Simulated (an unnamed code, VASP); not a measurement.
One calculation of SnP2, two programs

The input INCAR:

```
PREC = Accurate
ENCUT = 600
EDIFF = 1E-6
ISMEAR = 0
SIGMA = 0.1
LREAL = False
LASPH = True
NELM = 80
ALGO = Normal
ISIF = 3
LWAVE = False
LCHARG = False
GGA = PE
IBRION = 2
NSW = 90
EDIFFG = -0.04
```

File KPOINTS:

```
Automatic mesh
0
Gamma
  6 6 2
```

Contents of POSCAR:

```
SnP2
1.0
    3.2257829784      0.0000000000      0.0000000000
   -1.6128914892      2.7936100064      0.0000000000
    0.0000000000      0.0000000000     12.5469729908
Sn P
2 4
Direct
    0.3333333333      0.6666666667      0.2500000000
    0.6666666667      0.3333333333      0.7500000000
    0.3333333333      0.6666666667      0.6275000000
    0.6666666667      0.3333333333      0.1275000000
    0.3333333333      0.6666666667      0.8725000000
    0.6666666667      0.3333333333      0.3725000000
```

Input for the unnamed code:

```yaml
crystal:
  lattice:
    - [3.2257829784, 0.0, 0.0]
    - [-1.6128914892, 2.7936100064, 0.0]
    - [0.0, 0.0, 12.5469729908]
  atoms:
    - { symbol: Sn, position: [0.3333333333, 0.6666666667, 0.25] }
    - { symbol: Sn, position: [0.6666666667, 0.3333333333, 0.75] }
    - { symbol: P, position: [0.3333333333, 0.6666666667, 0.6275] }
    - { symbol: P, position: [0.6666666667, 0.3333333333, 0.1275] }
    - { symbol: P, position: [0.3333333333, 0.6666666667, 0.8725] }
    - { symbol: P, position: [0.6666666667, 0.3333333333, 0.3725] }
basis:
  ecutwfc: 420
kpoints:
  mp_grid: { grid: [6, 6, 2] }
hamiltonian:
  xc: pbe
scf:
  occupations: { method: gaussian, width: 0.1 }
  lower_state_search: "off"
output:
  forces: true
  stress: true
  eigenvalues: true
relax:
  adjacent_minimum: "off"
  f_tol: 0.04
  max_steps: 70
  cell: { stress_tol: 0.4 }
```

Alike in both runs: task relaxation of cell and atoms; functional PBE; k mesh 6 × 6 × 2; occupations gaussian, width 0.1 eV; no spin polarisation.

|  | VASP | unnamed code |
| --- | --- | --- |
| version | VASP 6.6.1 | unnamed code |
| potentials or method | VASP PAW PBE potentials, release 64 (Sn_d, P), cutoff 600 eV | scalar-relativistic, plane waves, PAW |
| valence electrons in the cell | 48 | 48 |

|  | VASP | unnamed code | unnamed code less VASP |
| --- | --- | --- | --- |
| gap on the k mesh at the Fermi level, each at its own relaxed structure (eV) | none | none | - |
| relaxed volume (Å³/atom) | 25.43 | 21.42 | -4.008 |
| relaxed length of the cell vector where the two differ most in proportion (Å) | 9.777 | 13.728 | +3.9513 |

A gap of «none» marks a metal or a gap that the smearing closes. One of these differences is far larger than is usual between the two programs; its cause wasn't traced.

The k mesh is coarse, so the values compare programs but aren't converged. Noted on VASP's run: the volume moved by over 15 %.
